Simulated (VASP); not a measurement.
# Ho3N (Im-3m) in VASP: single point with PBE

Aim: the single point of Ho3N with PBE.

Program: VASP 6.6.1. These are calculated values, not measurements. Logs are shortened: lines on timing, memory, paths and dates and some standing lists are left out, and cuts for length are marked.

## Step 1: The cell of the first run

Symmetry: Im-3m, No. 229, cubic system. The conventional cell has a = 5.702 Å, b = 5.702 Å, c = 5.702 Å, α = 90.00°, β = 90.00°, γ = 90.00°. Ho (site symmetry 4/mmm) has 4 Ho at 2.85 Å and 2 N at 2.85 Å within 3.8 Å. N (site symmetry m-3m) has 6 Ho at 2.85 Å within 3.8 Å.

The cell was built from a structure type or drawn by symmetry, and may not be a known phase.

## Step 2: Single point, PBE

The input, INCAR:

```
ALGO = Normal
EDIFF = 1E-6
ENCUT = 600
GGA = PE
GGA_COMPAT = False
ISIF = 2
ISMEAR = 0
LASPH = True
LCHARG = False
LMAXMIX = 6
LREAL = False
LWAVE = False
NBANDS = 24
NELM = 200
PREC = Accurate
SIGMA = 0.2
```

The input, KPOINTS:

```
k-points
0
Gamma
  5 5 5
```

The input, POSCAR:

```
Ho3N
1.0
   -2.8507853238      2.8507853238      2.8507853238
    2.8507853238     -2.8507853238      2.8507853238
    2.8507853238      2.8507853238     -2.8507853238
Ho N
3 1
Direct
    0.0000000000      0.5000000000      0.5000000000
    0.5000000000      0.0000000000      0.5000000000
    0.5000000000      0.5000000000      0.0000000000
    0.0000000000      0.0000000000      0.0000000000
```

Potentials or basis: VASP PAW PBE potentials, release 64 (Ho_3, N), 4f in core.

Command:

```bash
$ cat potpaw_PBE.64/Ho_3/POTCAR potpaw_PBE.64/N/POTCAR > POTCAR
$ mpirun -np 1 vasp_std > vasp.out
```

OUTCAR:

```text
EDIFF = 1E-6
   ENCUT = 600
   GGA = PE
   ISIF = 2
   ISMEAR = 0
   LASPH = True
   LREAL = False
   NELM = 200
   PREC = Accurate

 ion  position               nearest neighbor table
   1  0.000  0.500  0.500-   2 2.85   3 2.85   3 2.85   2 2.85
   2  0.500  0.000  0.500-   1 2.85   3 2.85   3 2.85   1 2.85
   3  0.500  0.500  0.000-   1 2.85   2 2.85   2 2.85   1 2.85
   4  0.000  0.000  0.000-

  LATTYP: Found a body centered cubic cell.
 ALAT       =     5.7015706476

  Lattice vectors:

 A1 = (  -2.8507853238,   2.8507853238,   2.8507853238)
 A2 = (   2.8507853238,  -2.8507853238,   2.8507853238)
 A3 = (   2.8507853238,   2.8507853238,  -2.8507853238)

Analysis of symmetry for initial positions (statically):
=====================================================================
 Subroutine PRICEL returns:
 Original cell was already a primitive cell.

 Routine SETGRP: Setting up the symmetry group for a
 body centered cubic supercell.

 Subroutine GETGRP returns: Found 48 space group operations
 (whereof 48 operations were pure point group operations)
 out of a pool of 48 trial point group operations.

The static configuration has the point symmetry O_h .

Analysis of symmetry for dynamics (positions and initial velocities):
=====================================================================
 Subroutine PRICEL returns:
 Original cell was already a primitive cell.

 Routine SETGRP: Setting up the symmetry group for a
 body centered cubic supercell.

 Subroutine GETGRP returns: Found 48 space group operations
 (whereof 48 operations were pure point group operations)
 out of a pool of 48 trial point group operations.

The dynamic configuration has the point symmetry O_h .

 Subroutine INISYM returns: Found 48 space group operations
 (whereof 48 operations are pure point group operations),
 and found     1 'primitive' translations

----------------------------------------------------------------------------------------

                                     Primitive cell

  volume of cell :      92.6731

  direct lattice vectors                    reciprocal lattice vectors
    -2.850785324  2.850785324  2.850785324     0.000000000  0.175390267  0.175390267
     2.850785324 -2.850785324  2.850785324     0.175390267  0.000000000  0.175390267
     2.850785324  2.850785324 -2.850785324     0.175390267  0.175390267  0.000000000

  length of vectors
     4.937705022  4.937705022  4.937705022     0.248039295  0.248039295  0.248039295

  position of ions in fractional coordinates (direct lattice)
     0.000000000  0.500000000  0.500000000
     0.500000000  0.000000000  0.500000000
     0.500000000  0.500000000  0.000000000
     0.000000000  0.000000000  0.000000000

  ion indices of the primitive-cell ions
   primitive index   ion index
                 1           1
                 2           2
                 3           3
                 4           4

----------------------------------------------------------------------------------------

 KPOINTS: k-points

Automatic generation of k-mesh.
 Grid dimensions read from file:
 generate k-points for:    5    5    5

 Generating k-lattice:

  Cartesian coordinates                     Fractional coordinates (reciprocal lattice)
     0.000000000  0.035078053  0.035078053     0.200000000  0.000000000  0.000000000
     0.035078053  0.000000000  0.035078053     0.000000000  0.200000000  0.000000000
     0.035078053  0.035078053  0.000000000     0.000000000  0.000000000  0.200000000

  Length of vectors
     0.049607859  0.049607859  0.049607859

  Shift w.r.t. Gamma in fractional coordinates (k-lattice)
     0.000000000  0.000000000  0.000000000

 Subroutine IBZKPT returns following result:
 ===========================================

 Found     10 irreducible k-points:

 Following reciprocal coordinates:
            Coordinates               Weight
  0.000000  0.000000  0.000000      1.000000
  0.200000  0.000000  0.000000     12.000000
  0.400000  0.000000  0.000000     12.000000
  0.200000  0.200000  0.000000     24.000000
  0.400000  0.200000  0.000000     24.000000
  0.200000  0.200000  0.200000      8.000000
 -0.200000  0.200000  0.200000      6.000000
 -0.400000  0.400000  0.200000     24.000000
 -0.400000 -0.400000  0.200000      8.000000
 -0.400000  0.400000  0.400000      6.000000
   k-points           NKPTS =     10   k-points in BZ     NKDIM =     10   number of bands    NBANDS=     24
   number of dos      NEDOS =    301   number of ions     NIONS =      4
   total plane-waves  NPLWV =  64000
   dimension x,y,z NGX =    40 NGY =   40 NGZ =   40
   dimension x,y,z NGXF=    80 NGYF=   80 NGZF=   80
   ions per type =               3   1
   NGX,Y,Z   is equivalent  to a cutoff of  13.47, 13.47, 13.47 a.u.
   NGXF,Y,Z  is equivalent  to a cutoff of  26.93, 26.93, 26.93 a.u.
 SYSTEM =  unknown system
   PREC   = accura    normal or accurate (medium, high low for compatibility)
   ISTART =      0    job   : 0-new  1-cont  2-samecut
   ICHARG =      2    charge: 1-file 2-atom 10-const
   ISPIN  =      1    spin polarized calculation?
   LNONCOLLINEAR =      F non collinear calculations
   LSORBIT =      F    spin-orbit coupling
   LASPH  =      T    aspherical Exc in radial PAW
   ENCUT  =  600.0 eV  44.10 Ry    6.64 a.u.   9.86  9.86  9.86*2*pi/ulx,y,z
   NELM   =    200;   NELMIN=  2; NELMDL= -5     # of ELM steps
   EDIFF  = 0.1E-05   stopping-criterion for ELM
   LREAL  =      F    real-space projection
   EDIFFG = 0.1E-04   stopping-criterion for IOM
   NSW    =      0    number of steps for IOM
   IBRION =     -1    ionic relax: 0-MD 1-quasi-New 2-CG
   NFREE  =      0    steps in history (QN), initial steepest desc. (CG)
   ISIF   =      2    stress and relaxation
   ISYM   =      2    0-nonsym 1-usesym 2-fastsym
   POTIM  = 0.5000    time-step for ionic-motion
   TEBEG  =    0.0;   TEEND  =   0.0 temperature during run
   PSTRESS=    0.0 pullay stress
   NELECT =      32.0000    total number of electrons
   NUPDOWN=      -1.0000    fix difference up-down
   EMIN   =  10.00;   EMAX   =-10.00  energy-range for DOS
   EFERMI =   0.00;   METHOD = LEGACY
   ISMEAR =     0;   SIGMA  =   0.20  broadening in eV -4-tet -1-fermi 0-gaus
   EFERMI_NEDOS =   21; number of points for ismear=-14 and -15
   IALGO  =     38    algorithm
   IMIX   =      4    mixing-type and parameters
     AMIX     =   0.40;   BMIX     =  1.00
     AMIX_MAG =   1.60;   BMIX_MAG =  1.00
  volume/ion in A,a.u.               =      23.17       156.35
  Fermi-wavevector in a.u.,A,eV,Ry     =   1.148525  2.170397 17.947565  1.319109
  Thomas-Fermi vector in A             =   2.285199
   LORBIT       =      0    0 simple, 1 ext, 2 COOP (PROOUT), +10 PAW based schemes
   GGA     = PE    functional components
   LHFCALC =     F    Hartree Fock is set to
   AEXX    =    0.0000 exact exchange contribution
   IVDW    =     0    specifies the selected vdW correction
   LEPSILON=     F    determine dielectric tensor
   LRPA    =     F    only Hartree local field effects (RPA)
 non-spin polarized calculation
 Gauss-broadening in eV      SIGMA  =   0.20
  energy-cutoff  :      600.00
  volume of cell :       92.67
 maximum number of plane-waves:      3113
   NGX = 19   NGY = 19   NGZ = 19

 number of electron      32.0000003 magnetization

 Free energy of the ion-electron system (eV)
  ---------------------------------------------------
  ext. energy  EPLUGINS =         0.00000000
  ---------------------------------------------------
  free energy    TOTEN  =       -18.03051166 eV

  energy without entropy =      -17.92167027  energy(sigma->0) =      -17.97609096

 E-fermi :   3.1818     XC(G=0): -10.2904

 val. band max:        3.1529643621   @ k =  -0.2000   0.2000   0.2000
 cond. band min:       3.2087205039   @ k =  -0.4000  -0.4000   0.2000
 fundamental gap:      0.0557561419
 Fermi energy:         3.1817558398

 k-point     1 :       0.0000    0.0000    0.0000
  band No.  band energies     occupation
      1     -21.6280      2.00000
      2     -21.6280      2.00000
      3     -21.6280      2.00000
      4     -20.3585      2.00000
      5     -20.3585      2.00000
      6     -20.3585      2.00000
[... 16 lines left out ...]
     23       8.5416      0.00000
     24       8.5416      0.00000

 k-point     2 :       0.2000    0.0000    0.0000
  band No.  band energies     occupation
      1     -21.6326      2.00000
      2     -21.4680      2.00000
      3     -21.4551      2.00000
      4     -20.3920      2.00000
      5     -20.3524      2.00000
      6     -20.3504      2.00000
[... 16 lines left out ...]
     23       7.8418      0.00000
     24       7.9484      0.00000

 k-point     3 :       0.4000    0.0000    0.0000
  band No.  band energies     occupation
      1     -21.6399      2.00000
      2     -21.0329      2.00000
      3     -20.9935      2.00000
      4     -20.5193      2.00000
      5     -20.4511      2.00000
      6     -20.3424      2.00000
[... 16 lines left out ...]
     23       6.3713      0.00000
     24       6.6930      0.00000

 k-point     4 :       0.2000    0.2000    0.0000
  band No.  band energies     occupation
      1     -21.4767      2.00000
      2     -21.4655      2.00000
      3     -21.0014      2.00000
      4     -20.5232      2.00000
      5     -20.3717      2.00000
      6     -20.3303      2.00000
[... 16 lines left out ...]
     23       6.8328      0.00000
     24       7.2814      0.00000

 k-point     5 :       0.4000    0.2000    0.0000
  band No.  band energies     occupation
      1     -21.4770      2.00000
      2     -21.0461      2.00000
      3     -21.0147      2.00000
      4     -20.4454      2.00000
      5     -20.3937      2.00000
      6     -20.3763      2.00000
[... 16 lines left out ...]
     23       6.4368      0.00000
     24       7.5065      0.00000

 k-point     6 :       0.2000    0.2000    0.2000
  band No.  band energies     occupation
      1     -21.0253      2.00000
      2     -21.0253      2.00000
      3     -20.9751      2.00000
      4     -20.5004      2.00000
      5     -20.4019      2.00000
      6     -20.4019      2.00000
[... 16 lines left out ...]
     23       6.5640      0.00000
     24       7.0294      0.00000

 k-point     7 :      -0.2000    0.2000    0.2000
  band No.  band energies     occupation
      1     -21.6416      2.00000
      2     -21.6416      2.00000
      3     -20.9979      2.00000
      4     -20.5490      2.00000
      5     -20.3432      2.00000
      6     -20.3432      2.00000
[... 16 lines left out ...]
     23       6.8806      0.00000
     24       8.0454      0.00000

 k-point     8 :      -0.4000    0.4000    0.2000
  band No.  band energies     occupation
      1     -21.6560      2.00000
      2     -21.4927      2.00000
      3     -21.0625      2.00000
      4     -20.3925      2.00000
      5     -20.3443      2.00000
      6     -20.3283      2.00000
[... 16 lines left out ...]
     23       7.1205      0.00000
     24       7.1335      0.00000

 k-point     9 :      -0.4000   -0.4000    0.2000
  band No.  band energies     occupation
      1     -21.5163      2.00000
      2     -21.5001      2.00000
      3     -21.5001      2.00000
      4     -20.3527      2.00000
      5     -20.2921      2.00000
      6     -20.2921      2.00000
[... 16 lines left out ...]
     23       7.0283      0.00000
     24       7.5584      0.00000

 k-point    10 :      -0.4000    0.4000    0.4000
  band No.  band energies     occupation
      1     -21.6812      2.00000
      2     -21.6812      2.00000
      3     -21.5227      2.00000
      4     -20.3062      2.00000
      5     -20.3062      2.00000
      6     -20.2973      2.00000
[... 16 lines left out ...]
     23       7.2942      0.00000
     24       7.6076      0.00000

------------------------ aborting loop because EDIFF is reached ----------------------------------------

  FORCE on cell =-STRESS in cart. coord.  units (eV):
  Direction    XX          YY          ZZ          XY          YZ          ZX
  --------------------------------------------------------------------------------------
  -------------------------------------------------------------------------------------
  Total        0.2213334      0.2213334      0.2213334      0.0000000     -0.0000000     -0.0000000
  in kB        3.8265207      3.8265207      3.8265207      0.0000000     -0.0000000     -0.0000000
  external PRESSURE =       3.8265207 kB  Pullay stress =       0.0000000 kB

 VOLUME and BASIS-vectors are now :
 -----------------------------------------------------------------------------
  energy-cutoff  :      600.00
  volume of cell :       92.67
      direct lattice vectors                 reciprocal lattice vectors
    -2.850785324  2.850785324  2.850785324     0.000000000  0.175390267  0.175390267
     2.850785324 -2.850785324  2.850785324     0.175390267  0.000000000  0.175390267
     2.850785324  2.850785324 -2.850785324     0.175390267  0.175390267  0.000000000

 POSITION                                       TOTAL-FORCE (eV/Angst)
 -----------------------------------------------------------------------------------
      2.85079      0.00000      0.00000         0.000000     -0.000000      0.000000
      0.00000      2.85079      0.00000         0.000000      0.000000     -0.000000
      0.00000      0.00000      2.85079        -0.000000      0.000000      0.000000
      0.00000      0.00000      0.00000        -0.000000     -0.000000      0.000000
 -----------------------------------------------------------------------------------
    total drift:                               -0.000000     -0.000000      0.000000

  FREE ENERGIE OF THE ION-ELECTRON SYSTEM (eV)
  ---------------------------------------------------
  free  energy   TOTEN  =       -18.0305116561 eV

  energy  without entropy=      -17.9216702700  energy(sigma->0) =      -17.97609096
```

It took 33 s on 1 thread of Intel Xeon Platinum 8259CL at 2.50GHz (Skylake/Cascade Lake), shared host; peak memory 0.24 GiB.

What came out:

```yaml
Free_energy: -18.0305 eV
Pressure: 0.4 GPa
Band_gap_on_the_k_mesh: zero (bands 16 and 17 overlap by 1.97 eV)
```

Levels at points of the mesh, in eV from the Fermi level:
```tsv
k point	band 13	band 14	band 15	band 16	band 17	band 18	band 19	band 20
(0.00, 0.00, 0.00)	-1.97	-1.97	-1.28	-1.28	-1.28	-0.70	-0.70	3.33
```

Caveat: spin-orbit coupling is left out, which moves the levels of the heavy elements; the 4f electrons are frozen in the core, so they carry no moment and show no levels; the run has no spin polarisation.
